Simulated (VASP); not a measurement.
Crystal: KBr.

```
K Br
1.0
     0.00000    3.30698    3.30698
     3.30698    0.00000    3.30698
     3.30698    3.30698    0.00000
K Br
1 1
Cartesian
  0.0000 0.0000 0.0000
  3.3070 3.3070 3.3070
```

* Program: VASP 6.6.1
* Task: relaxation of cell and atoms
* Functional: PBE
* Potentials or basis: VASP PAW PBE potentials, release 64 (K_sv, Br)
* Cutoff: 500 eV
* k mesh: 8 × 8 × 8
* Occupations: fermi-dirac, width 0.0127 eV
* Spin: no spin polarisation

At the start: pressure 0.6 GPa; volume 36.17 Å³/atom.

Q: Where does the relaxation end?

A: Over 3 steps the energy falls by 3.1 meV/atom and the volume is 37.85 Å³/atom (+4.6 %); space group Fm-3m (No. 225, to 0.1 Å) before and after.

The path:
| step | energy change (eV) | largest force (eV/Å) | pressure (GPa) | volume (Å³) |
| --- | --- | --- | --- | --- |
| 1 | 0.0000 | 0.0000 | 0.64 | 72.33 |
| 2 | -0.0046 | 0.0000 | 0.31 | 73.86 |
| 3 | -0.0061 | 0.0000 | -0.03 | 75.69 |

Final structure:
```xyz
2
Lattice="0.0000 3.3574 3.3574 3.3574 0.0000 3.3574 3.3574 3.3574 0.0000" Properties=species:S:1:pos:R:3 pbc="T T T"
K     0.0000    0.0000    0.0000
Br    3.3574    3.3574    3.3574
```

Timing: the PBE cell relaxation behind this (2 atoms in its input) needed 1.8 min (wall time) on one MPI rank of Intel Xeon 8481C. Launch command: `mpirun -np 1 vasp_std > vasp.out`. The host was shared with other jobs, which can slow a run.
